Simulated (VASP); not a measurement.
# Si5C3 (P4/mmm) in VASP: notebook

The runs below take Si5C3 through single point, relaxation of cell and atoms, with PBE.

Program: VASP 6.6.1. These are calculated values, not measurements. Logs are shortened: lines on timing, memory, paths and dates and some standing lists are left out, and cuts for length are marked.

## 1. The cell of the first run

It takes space group P4/mmm (No. 123, tetragonal). Conventional cell: a = 3.944 Å, b = 3.944 Å, c = 5.538 Å, α = 90.00°, β = 90.00°, γ = 90.00°. Within 3.0 Å of Si (site symmetry 2mm) lie 6 C at 2.29 to 2.54 Å and 7 Si at 2.35 to 2.79 Å. Si (site symmetry 4/mmm) has 8 Si at 2.54 Å and 6 C at 2.77 to 2.79 Å within 3.3 Å. Within 3.0 Å of C (site symmetry 4/mmm) lie 10 Si at 2.29 to 2.77 Å and 4 C at 2.79 Å. C (site symmetry 4/mmm) has 12 Si at 2.54 to 2.79 Å and 2 C at 2.77 Å within 3.3 Å. C (site symmetry 4/mmm) has 8 Si at 2.29 Å and 6 C at 2.77 to 2.79 Å within 3.0 Å.

The cell was generated, and may not be a known phase.

## 2. Single point, PBE

INCAR

```
SYSTEM = Si5C3
PREC = Accurate ; ENCUT = 600
EDIFF = 1E-6 ; ISMEAR = 0
SIGMA = 0.2 ; LREAL = .False.
LASPH = .True. ; NELM = 120
ALGO = Normal ; ISIF = 2
LWAVE = .False. ; LCHARG = .False.
GGA = PE ; NBANDS = 26
GGA_COMPAT = .False.
```

KPOINTS

```
regular mesh
0
Gamma
  4 4 2
  0 0 0
```

POSCAR

```
Si5C3
1.0
    3.9437278499      0.0000000000      0.0000000000
    0.0000000000      3.9437278499      0.0000000000
    0.0000000000      0.0000000000      5.5379342451
Si C
5 3
Direct
    0.0000000000      0.5000000000      0.2881137340
    0.0000000000      0.5000000000      0.7118862660
    0.5000000000      0.0000000000      0.2881137340
    0.5000000000      0.0000000000      0.7118862660
    0.0000000000      0.0000000000      0.0000000000
    0.0000000000      0.0000000000      0.5000000000
    0.5000000000      0.5000000000      0.0000000000
    0.5000000000      0.5000000000      0.5000000000
```

Potentials or basis: VASP PAW PBE potentials, release 64 (Si, C).

The run is started by

```bash
> cat potpaw_PBE.64/Si/POTCAR potpaw_PBE.64/C/POTCAR > POTCAR
> mpirun -np 1 vasp_std > vasp.out
```

OUTCAR:

```text
SYSTEM = Si5C3
   PREC = Accurate
   ENCUT = 600
   EDIFF = 1E-6
   ISMEAR = 0
   LREAL = .False.
   LASPH = .True.
   NELM = 120
   ISIF = 2
   GGA = PE

 ion  position               nearest neighbor table
   1  0.000  0.500  0.288-   6 2.29   8 2.29   6 2.29   8 2.29   2 2.35   5 2.54   7 2.54   7 2.54
                             5 2.54   3 2.79   3 2.79   3 2.79   3 2.79
   2  0.000  0.500  0.712-   6 2.29   8 2.29   6 2.29   8 2.29   1 2.35   5 2.54   7 2.54   7 2.54
                             5 2.54   4 2.79   4 2.79   4 2.79   4 2.79
   3  0.500  0.000  0.288-   6 2.29   8 2.29   8 2.29   6 2.29   4 2.35   7 2.54   7 2.54   5 2.54
                             5 2.54   1 2.79   1 2.79   1 2.79   1 2.79
   4  0.500  0.000  0.712-   6 2.29   8 2.29   8 2.29   6 2.29   3 2.35   7 2.54   7 2.54   5 2.54
                             5 2.54   2 2.79   2 2.79   2 2.79   2 2.79
   5  0.000  0.000  0.000-   1 2.54   2 2.54   3 2.54   4 2.54   1 2.54   2 2.54   3 2.54   4 2.54

   6  0.000  0.000  0.500-   1 2.29   2 2.29   3 2.29   4 2.29   1 2.29   2 2.29   3 2.29   4 2.29

   7  0.500  0.500  0.000-   1 2.54   2 2.54   3 2.54   4 2.54   3 2.54   4 2.54   1 2.54   2 2.54

   8  0.500  0.500  0.500-   1 2.29   2 2.29   3 2.29   4 2.29   3 2.29   4 2.29   1 2.29   2 2.29

  LATTYP: Found a simple tetragonal cell.
 ALAT       =     3.9437278499
 C/A-ratio  =     1.4042384403

  Lattice vectors:

 A1 = (   3.9437278499,   0.0000000000,   0.0000000000)
 A2 = (   0.0000000000,   3.9437278499,   0.0000000000)
 A3 = (   0.0000000000,   0.0000000000,   5.5379342451)

Analysis of symmetry for initial positions (statically):
=====================================================================
 Subroutine PRICEL returns:
 Original cell was already a primitive cell.

 Routine SETGRP: Setting up the symmetry group for a
 simple tetragonal supercell.

 Subroutine GETGRP returns: Found 16 space group operations
 (whereof 16 operations were pure point group operations)
 out of a pool of 16 trial point group operations.

The static configuration has the point symmetry D_4h.

Analysis of symmetry for dynamics (positions and initial velocities):
=====================================================================
 Subroutine PRICEL returns:
 Original cell was already a primitive cell.

 Routine SETGRP: Setting up the symmetry group for a
 simple tetragonal supercell.

 Subroutine GETGRP returns: Found 16 space group operations
 (whereof 16 operations were pure point group operations)
 out of a pool of 16 trial point group operations.

The dynamic configuration has the point symmetry D_4h.

 Subroutine INISYM returns: Found 16 space group operations
 (whereof 16 operations are pure point group operations),
 and found     1 'primitive' translations

----------------------------------------------------------------------------------------

                                     Primitive cell

  volume of cell :      86.1314

  direct lattice vectors                    reciprocal lattice vectors
     3.943727850  0.000000000  0.000000000     0.253567193  0.000000000  0.000000000
     0.000000000  3.943727850  0.000000000     0.000000000  0.253567193  0.000000000
     0.000000000  0.000000000  5.537934245     0.000000000  0.000000000  0.180572747

  length of vectors
     3.943727850  3.943727850  5.537934245     0.253567193  0.253567193  0.180572747

  position of ions in fractional coordinates (direct lattice)
     0.000000000  0.500000000  0.288113734
     0.000000000  0.500000000  0.711886266
     0.500000000  0.000000000  0.288113734
     0.500000000  0.000000000  0.711886266
     0.000000000  0.000000000  0.000000000
     0.000000000  0.000000000  0.500000000
     0.500000000  0.500000000  0.000000000
     0.500000000  0.500000000  0.500000000

  ion indices of the primitive-cell ions
   primitive index   ion index
                 1           1
                 2           2
                 3           3
                 4           4
                 5           5
                 6           6
                 7           7
                 8           8

----------------------------------------------------------------------------------------

 KPOINTS: regular mesh

Automatic generation of k-mesh.
 Grid dimensions read from file:
 generate k-points for:    4    4    2

 Generating k-lattice:

  Cartesian coordinates                     Fractional coordinates (reciprocal lattice)
     0.063391798  0.000000000  0.000000000     0.250000000  0.000000000  0.000000000
     0.000000000  0.063391798  0.000000000     0.000000000  0.250000000  0.000000000
     0.000000000  0.000000000  0.090286374     0.000000000  0.000000000  0.500000000

  Length of vectors
     0.063391798  0.063391798  0.090286374

  Shift w.r.t. Gamma in fractional coordinates (k-lattice)
     0.000000000  0.000000000  0.000000000

 Subroutine IBZKPT returns following result:
 ===========================================

 Found     12 irreducible k-points:

 Following reciprocal coordinates:
            Coordinates               Weight
  0.000000  0.000000  0.000000      1.000000
  0.250000  0.000000  0.000000      4.000000
  0.500000  0.000000  0.000000      2.000000
  0.250000  0.250000  0.000000      4.000000
  0.500000  0.250000  0.000000      4.000000
  0.500000  0.500000  0.000000      1.000000
  0.000000  0.000000  0.500000      1.000000
  0.250000  0.000000  0.500000      4.000000
  0.500000  0.000000  0.500000      2.000000
  0.250000  0.250000  0.500000      4.000000
  0.500000  0.250000  0.500000      4.000000
  0.500000  0.500000  0.500000      1.000000
   k-points           NKPTS =     12   k-points in BZ     NKDIM =     12   number of bands    NBANDS=     26
   number of dos      NEDOS =    301   number of ions     NIONS =      8
   total plane-waves  NPLWV =  49152
   dimension x,y,z NGX =    32 NGY =   32 NGZ =   48
   dimension x,y,z NGXF=    64 NGYF=   64 NGZF=   96
   ions per type =               5   3
   NGX,Y,Z   is equivalent  to a cutoff of  13.49, 13.49, 14.41 a.u.
   NGXF,Y,Z  is equivalent  to a cutoff of  26.98, 26.98, 28.82 a.u.
 SYSTEM =  Si5C3
   PREC   = accura    normal or accurate (medium, high low for compatibility)
   ISTART =      0    job   : 0-new  1-cont  2-samecut
   ICHARG =      2    charge: 1-file 2-atom 10-const
   ISPIN  =      1    spin polarized calculation?
   LNONCOLLINEAR =      F non collinear calculations
   LSORBIT =      F    spin-orbit coupling
   LASPH  =      T    aspherical Exc in radial PAW
   ENCUT  =  600.0 eV  44.10 Ry    6.64 a.u.   7.88  7.88 11.06*2*pi/ulx,y,z
   NELM   =    120;   NELMIN=  2; NELMDL= -5     # of ELM steps
   EDIFF  = 0.1E-05   stopping-criterion for ELM
   LREAL  =      F    real-space projection
[... 7 lines left out ...]
   TEBEG  =    0.0;   TEEND  =   0.0 temperature during run
   PSTRESS=    0.0 pullay stress
   NELECT =      32.0000    total number of electrons
   NUPDOWN=      -1.0000    fix difference up-down
   EMIN   =  10.00;   EMAX   =-10.00  energy-range for DOS
   EFERMI =   0.00;   METHOD = LEGACY
   ISMEAR =     0;   SIGMA  =   0.20  broadening in eV -4-tet -1-fermi 0-gaus
   EFERMI_NEDOS =   21; number of points for ismear=-14 and -15
   IALGO  =     38    algorithm
   IMIX   =      4    mixing-type and parameters
     AMIX     =   0.40;   BMIX     =  1.00
     AMIX_MAG =   1.60;   BMIX_MAG =  1.00
  volume/ion in A,a.u.               =      10.77        72.66
  Fermi-wavevector in a.u.,A,eV,Ry     =   1.176895  2.224008 18.845172  1.385081
  Thomas-Fermi vector in A             =   2.313251
   LORBIT       =      0    0 simple, 1 ext, 2 COOP (PROOUT), +10 PAW based schemes
   GGA     = PE    functional components
   LHFCALC =     F    Hartree Fock is set to
   AEXX    =    0.0000 exact exchange contribution
   IVDW    =     0    specifies the selected vdW correction
   LEPSILON=     F    determine dielectric tensor
   LRPA    =     F    only Hartree local field effects (RPA)
 non-spin polarized calculation
 Gauss-broadening in eV      SIGMA  =   0.20
  energy-cutoff  :      600.00
  volume of cell :       86.13
 maximum number of plane-waves:      2904
 NGX is ok and might be reduce to    32

 number of electron      32.0000001 magnetization

 Free energy of the ion-electron system (eV)
  ---------------------------------------------------
  ext. energy  EPLUGINS =         0.00000000
  ---------------------------------------------------
  free energy    TOTEN  =       -42.37380019 eV

  energy without entropy =      -42.30745590  energy(sigma->0) =      -42.34062804

 E-fermi :  10.4521     XC(G=0): -11.8870

 val. band max:       10.3590454395   @ k =   0.5000   0.0000   0.0000
 cond. band min:      10.4849390559   @ k =   0.0000   0.0000   0.5000
 fundamental gap:      0.1258936163
 Fermi energy:        10.4520558131

 k-point     1 :       0.0000    0.0000    0.0000
  band No.  band energies     occupation
      1      -6.0992      2.00000
      2      -1.8332      2.00000
      3      -0.6332      2.00000
      4       0.8167      2.00000
      5       2.8287      2.00000
      6       2.8287      2.00000
[... 18 lines left out ...]
     25      16.1599      0.00000
     26      16.4030      0.00000

 k-point     2 :       0.2500    0.0000    0.0000
  band No.  band energies     occupation
      1      -5.5558      2.00000
      2      -1.5498      2.00000
      3      -1.1511      2.00000
      4      -0.0701      2.00000
      5       2.5199      2.00000
      6       2.9188      2.00000
[... 18 lines left out ...]
     25      14.6486      0.00000
[... 260 lines left out ...]
     25      16.7378      0.00000
     26      17.1245      0.00000

 k-point    12 :       0.5000    0.5000    0.5000
  band No.  band energies     occupation
      1      -2.0393      2.00000
      2      -1.7549      2.00000
      3      -0.7158      2.00000
      4      -0.7158      2.00000
      5      -0.7071      2.00000
      6       0.5323      2.00000
[... 18 lines left out ...]
     25      16.3145      0.00000
     26      16.5459      0.00000

------------------------ aborting loop because EDIFF is reached ----------------------------------------

  FORCE on cell =-STRESS in cart. coord.  units (eV):
  Direction    XX          YY          ZZ          XY          YZ          ZX
  --------------------------------------------------------------------------------------
  -------------------------------------------------------------------------------------
  Total       -0.0320643     -0.0320643     -0.3260277      0.0000000      0.0000000      0.0000000
  in kB       -0.5964450     -0.5964450     -6.0646177      0.0000000      0.0000000      0.0000000
  external PRESSURE =      -2.4191692 kB  Pullay stress =       0.0000000 kB

 VOLUME and BASIS-vectors are now :
 -----------------------------------------------------------------------------
  energy-cutoff  :      600.00
  volume of cell :       86.13
      direct lattice vectors                 reciprocal lattice vectors
     3.943727850  0.000000000  0.000000000     0.253567193  0.000000000  0.000000000
     0.000000000  3.943727850  0.000000000     0.000000000  0.253567193  0.000000000
     0.000000000  0.000000000  5.537934245     0.000000000  0.000000000  0.180572747

 POSITION                                       TOTAL-FORCE (eV/Angst)
 -----------------------------------------------------------------------------------
      0.00000      1.97186      1.59555         0.000000     -0.000000      0.002958
      0.00000      1.97186      3.94238         0.000000     -0.000000     -0.002958
      1.97186      0.00000      1.59555        -0.000000     -0.000000      0.002958
      1.97186      0.00000      3.94238         0.000000     -0.000000     -0.002958
      0.00000      0.00000      0.00000        -0.000000      0.000000      0.000000
      0.00000      0.00000      2.76897        -0.000000      0.000000      0.000000
      1.97186      1.97186      0.00000        -0.000000      0.000000      0.000000
      1.97186      1.97186      2.76897        -0.000000      0.000000      0.000000
 -----------------------------------------------------------------------------------
    total drift:                                0.000000     -0.000000     -0.000000

  FREE ENERGIE OF THE ION-ELECTRON SYSTEM (eV)
  ---------------------------------------------------
  free  energy   TOTEN  =       -42.3738001910 eV

  energy  without entropy=      -42.3074558975  energy(sigma->0) =      -42.34062804
```

It took 28 s on 1 thread of Intel Xeon 8481C, shared host; peak memory 0.21 GiB.

Results:

| Property | Result |
| --- | --- |
| Free energy | -42.3738 eV |
| Pressure | -0.2 GPa |
| Band gap on the k mesh | zero (bands 16 and 17 overlap by 3.21 eV) |

Forces on the atoms (eV/Å):
```
Si   0.000  0.000  0.003
Si   0.000  0.000 -0.003
Si   0.000  0.000  0.003
Si   0.000  0.000 -0.003
Si   0.000  0.000  0.000
C    0.000  0.000  0.000
C    0.000  0.000  0.000
C    0.000  0.000  0.000
```

Stress tensor (GPa, compression positive):
```
-0.06  0.00  0.00
 0.00 -0.06  0.00
 0.00  0.00 -0.61
```

Levels at points of the mesh, in eV from the Fermi level:
```csv
k point,band 12,band 13,band 14,band 15,band 16,band 17,band 18,band 19,band 20,band 21
"(0.00, 0.00, 0.00)",-2.02,-1.83,-1.83,-1.61,-1.61,-0.99,-0.72,0.52,1.95,1.95
"(0.50, 0.00, 0.00)",-2.18,-1.51,-1.04,-0.65,-0.42,-0.09,0.45,0.80,2.01,2.23
"(0.50, 0.50, 0.00)",-5.88,0.37,0.37,0.77,2.22,2.82,2.82,3.47,5.12,5.31
"(0.00, 0.00, 0.50)",-4.09,-1.45,-1.45,-1.12,0.03,0.83,0.83,0.92,2.39,2.39
"(0.50, 0.00, 0.50)",-4.19,-3.57,-3.44,-2.99,-2.37,1.95,2.27,2.56,2.63,3.62
"(0.50, 0.50, 0.50)",-2.55,-1.75,-1.75,-0.33,-0.33,0.50,0.50,3.28,3.28,5.41
```

Caveat: the k points lie up to 0.57 Å⁻¹ apart, too coarse for converged energies and pressures of a metal.

## 3. Relaxation of cell and atoms, PBE

This run uses another cell than the first one, of 17.45 Å³/atom.

INCAR

```
SYSTEM = Si5C3
  PREC = Accurate
  ENCUT = 600
  EDIFF = 1E-7
  ISMEAR = 0
  SIGMA = 0.2
  LREAL = .FALSE.
  LASPH = .TRUE.
  NELM = 120
  ALGO = Normal
  ISIF = 3
  LWAVE = .FALSE.
  LCHARG = .FALSE.
  GGA = PE
  IBRION = 2
  NSW = 36
  EDIFFG = -0.08
  GGA_COMPAT = .FALSE.
  NELMIN = 4
```

KPOINTS

```
regular mesh
0
G
  3 3 3
  0 0 0
```

POSCAR

```
Si5C3
1.0
    5.0270471100      0.0000000000      0.0000000000
    0.0000000000      5.0270471100      0.0000000000
    0.0000000000      0.0000000000      5.5230931700
Si C
5 3
Direct
    0.2230473200      0.5000000000      0.5000000000
    0.7769526800      0.5000000000      0.5000000000
    0.5000000000      0.2230473200      0.5000000000
    0.5000000000      0.7769526800      0.5000000000
    0.0000000000      0.0000000000      0.0000000000
    0.0000000000      0.5000000000      0.0000000000
    0.5000000000      0.0000000000      0.0000000000
    0.0000000000      0.0000000000      0.5000000000
```

Potentials or basis: VASP PAW PBE potentials, release 64 (Si, C).

The run is started by

```bash
> cat potpaw_PBE.64/Si/POTCAR potpaw_PBE.64/C/POTCAR > POTCAR
> mpirun -np 1 vasp_std > vasp.out
```

It took 8.9 min on 1 thread of Intel Xeon 8481C, shared host; peak memory 0.27 GiB.

Results (log left out):

```
Free energy                           : -46.2536 eV
Relaxed volume                        : 13.32 Å³/atom
Relaxed cell                          : a = 5.829 Å, b = 5.829 Å, c = 3.137 Å, α = 90.00°, β = 90.00°, γ = 90.00°
Space group after relaxing (to 0.1 Å) : P4/mmm (No. 123)
Pressure after relaxing               : 0.2 GPa
Largest force after relaxing          : 0.053 eV/Å
Band gap on the k mesh                : zero (bands 16 and 17 overlap by 0.86 eV)
```

Forces in eV/Å, atoms in the order of the input:
```
Si  -0.053  0.000  0.000
Si   0.053  0.000  0.000
Si   0.000 -0.053  0.000
Si   0.000  0.053  0.000
Si   0.000  0.000  0.000
C    0.000  0.000  0.000
C    0.000  0.000  0.000
C    0.000  0.000  0.000
```

Stress tensor (GPa, compression positive):
```
0.37 0.00 0.00
0.00 0.37 0.00
0.00 0.00 0.01
```

Final structure:
```cif
data_structure
_symmetry_space_group_name_H-M 'P 1'
_symmetry_Int_Tables_number 1
_cell_length_a 5.8290
_cell_length_b 5.8290
_cell_length_c 3.1368
_cell_angle_alpha 90.000
_cell_angle_beta 90.000
_cell_angle_gamma 90.000
_cell_volume 106.58
loop_
_atom_site_label
_atom_site_type_symbol
_atom_site_fract_x
_atom_site_fract_y
_atom_site_fract_z
_atom_site_occupancy
Si1 Si 0.21429 0.50000 0.50000 1
Si2 Si 0.78571 0.50000 0.50000 1
Si3 Si 0.50000 0.21429 0.50000 1
Si4 Si 0.50000 0.78571 0.50000 1
Si5 Si 0.00000 0.00000 0.00000 1
C1 C 0.00000 0.50000 0.00000 1
C2 C 0.50000 0.00000 0.00000 1
C3 C 0.00000 0.00000 0.50000 1
```

Levels at points of the mesh, in eV from the Fermi level:
```tsv
k point	band 12	band 13	band 14	band 15	band 16	band 17	band 18	band 19
(0.00, 0.00, 0.00)	-3.09	-1.07	-1.07	0.26	0.26	0.78	1.71	2.13
```

Caveat: the k points lie up to 0.67 Å⁻¹ apart in the final cell, too coarse for converged energies and pressures of a metal; the volume moved by over 15 % at a fixed basis, so the end points are rough; the relaxation stopped at a loose force limit of 0.08 eV/Å, so its end isn't a converged minimum.

The gap in the log of VASP goes by the Fermi energy; the results here count the filled bands.